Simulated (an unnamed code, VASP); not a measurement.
## Two plane-wave programs on MgSe

The input INCAR:

```
SYSTEM = MgSe
PREC = Accurate
ENCUT = 600
EDIFF = 1E-6
ISMEAR = 0
SIGMA = 0.02
LREAL = .False.
LASPH = .True.
NELM = 200
ALGO = Normal
ISIF = 2
LWAVE = .False.
LCHARG = .True.
MAGMOM = 0 0 0 0 0 0 0 0 0 0 0 0
LORBIT = 11
LSORBIT = .True.
GGA_COMPAT = .False.
LORBMOM = .True.
GGA = PE
LVHAR = .True.
NBANDS = 30
```

The input KPOINTS:

```
regular mesh
0
Gamma
  6 6 4
  0 0 0
```

POSCAR

```
MgSe
1.0
    4.0276379069      0.0000000000      0.0000000000
    0.0000000000      4.0276379069      0.0000000000
    0.0000000000      0.0000000000      5.4032669536
Mg Se
2 2
Direct
    0.0000000000      0.0000000000      0.0000000000
    0.5000000000      0.5000000000      0.5000000000
    0.5000000000      0.5000000000      0.0000000000
    0.0000000000      0.0000000000      0.5000000000
```

Input for the unnamed code:

```yaml
crystal:
  lattice:
    - [4.0276379069, 0.0, 0.0]
    - [0.0, 4.0276379069, 0.0]
    - [0.0, 0.0, 5.4032669536]
  atoms:
    - { symbol: Mg, position: [0.0, 0.0, 0.0] }
    - { symbol: Se, position: [0.5, 0.5, 0.0] }
    - { symbol: Mg, position: [0.5, 0.5, 0.5] }
    - { symbol: Se, position: [0.0, 0.0, 0.5] }
basis:
  ecutwfc: 420
kpoints:
  mp_grid: { grid: [6, 6, 4] }
  band_path:
    path:
      - [[0.0, 0.0, 0.0], [0.5, 0.5, 0.0], [0.5, 0.5, 0.5], [0.5, 0.0, 0.5], [0.0, 0.0, 0.0], [0.0, 0.0, 1.0], [0.22218353, 0.0, 1.0]]
      - [[0.77781647, 0.0, 0.0], [0.0, 0.0, 0.0]]
      - [[0.5, 0.5, 0.0], [0.77781647, 0.22218353, 0.0]]
      - [[0.22218353, 0.22218353, 1.0], [0.0, 0.0, 1.0]]
    npoints: 10
hamiltonian:
  xc: pbe
  pseudopotentials: { kind: paw_fr, paw: { folder: soft_1 } }
scf:
  occupations: { method: gaussian, width: 0.02 }
  n_extra_bands: 16
output:
  forces: true
  stress: true
  eigenvalues: true
magnetization:
  noncollinear: true
  spin_orbit: true
```

Alike in both runs: task single point; functional PBE; k mesh 6 × 6 × 4; occupations gaussian, width 0.02 eV; non-collinear spin, spin-orbit coupling.

|  | VASP | unnamed code |
| --- | --- | --- |
| version | VASP 6.6.1 | unnamed code |
| potentials or method | VASP PAW PBE potentials, release 64 (Mg, Se) | plane waves, PAW |
| plane-wave cutoff (eV) | 600 | 420 |
| valence electrons in the cell | 16 | 52 |

The unnamed code gave:

```
pressure (GPa) : -2.3
```

**Question.** What did VASP give for the same quantities?

**Answer.** Pressure (GPa): -2.4.

VASP's potentials hold 16 valence electrons a cell and the unnamed code's 52, so a difference there can come from the potentials and not from the codes.

Cost of the runs:

|  | unnamed code | VASP |
| --- | --- | --- |
| wall time | 55 s | not given |
| run on | 4 threads | 1 core |
| processor | Arm Neoverse N1 | virtual AMD Turin |
| launch command | `dft run input.yaml --threads 4 --pin off --max-ram 12288MiB --backend cpu --events-out ev --progress --plain --runs-dir out` | `mpirun -np 1 vasp_ncl > vasp.out` |

Each run was timed once on a host shared with other jobs, which can slow it. A run may also have computed things that aren't shown. The unnamed code was a development build.
